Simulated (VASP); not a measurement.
Input of a VASP 6.6.1 run:

File INCAR:

```
SYSTEM = GaP
PREC = Accurate
ENCUT = 500
EDIFF = 1E-8
ISMEAR = 0
SIGMA = 0.01
LREAL = .FALSE.
LASPH = .TRUE.
NELM = 120
ALGO = Normal
ISIF = 2
LWAVE = .FALSE.
LCHARG = .TRUE.
NBANDS = 16
IBRION = 8
NSW = 1
GGA_COMPAT = .FALSE.
```

File KPOINTS:

```
regular mesh
0
G
  10 10 10
  0 0 0
```

File POSCAR:

```
GaP
1.0
    0.0000000000      2.7250000000      2.7250000000
    2.7250000000      0.0000000000      2.7250000000
    2.7250000000      2.7250000000      0.0000000000
Ga P
1 1
Direct
    0.0000000000      0.0000000000      0.0000000000
    0.2500000000      0.2500000000      0.2500000000
```

Potentials or basis: VASP PAW LDA potentials, release 64 (Ga_d, P).

Command:

```bash
$ cat potpaw_LDA.64/Ga_d/POTCAR potpaw_LDA.64/P/POTCAR > POTCAR
$ mpirun -np 1 vasp_std > vasp.out
```

(1) Estimate the highest phonon frequency at Γ, LO-TO splitting left out.

Results:

(1) 351 cm⁻¹.

Caveat: the cell stands under pressure or tension, which shifts response properties.

The LDA phonon run behind this took 2.3 min (wall time) on one MPI rank of Intel Xeon 8481C. The host was shared, so the time is rough.
